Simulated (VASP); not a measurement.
A run of VASP 6.6.1 is set up as follows.

INCAR

```
SYSTEM = AgPdO2
ALGO = Normal ; EDIFF = 1E-7
ENCUT = 520 ; GGA = CA
ISIF = 2 ; ISMEAR = -1
LASPH = .TRUE. ; LCHARG = .FALSE.
LREAL = .FALSE. ; LWAVE = .FALSE.
NBANDS = 24 ; NELM = 80
PREC = Accurate ; SIGMA = 0.05
```

The input KPOINTS:

```
k-points
0
G
  8 7 5
  0 0 0
```

The input POSCAR:

```
AgPdO2
1.0
    3.0045097400      0.0000000000      0.0000000000
    0.0000000000      3.3471709200      0.0000000000
    0.0000000000      0.0000000000      5.4231404900
Ag Pd O
1 1 2
Direct
    0.5000000000      0.5000000000      0.5000000000
   -0.0750000000      0.0000000000      0.0369063795
    0.5750000000      0.0000000000      0.2091361505
    0.5000000000      0.0000000000      0.7539574700
```

Potentials or basis: VASP PAW LDA potentials, release 64 (Ag, Pd, O).

Run with:

```console
$ cat potpaw_LDA.64/Ag/POTCAR potpaw_LDA.64/Pd/POTCAR potpaw_LDA.64/O/POTCAR > POTCAR
$ mpirun -np 1 vasp_std > vasp.out
```

(1) What does it give for the pressure?

(2) Estimate the largest force.

(3) Predict the band gap on the k mesh.

Results:

(1) 42.2 GPa.

(2) 35.500 eV/Å.

(3) zero (an odd number of electrons rules out a gap without spin polarisation).

Caveat: the cell differs from its parent crystal (shortest bond scaled by 0.7); atoms lie so close that the PAW spheres overlap strongly, which falsifies energies and pressures; the stress differs along the axes, from -3 to 74 GPa; an odd number of electrons without spin polarisation forces a metal; a magnetic or distorted state may lie lower.

Timing: the LDA single point behind this (4 atoms in its input) took 99 s of wall time on one MPI rank of Intel Xeon Platinum 8259CL (Skylake/Cascade Lake). The host was shared, so the time is rough.
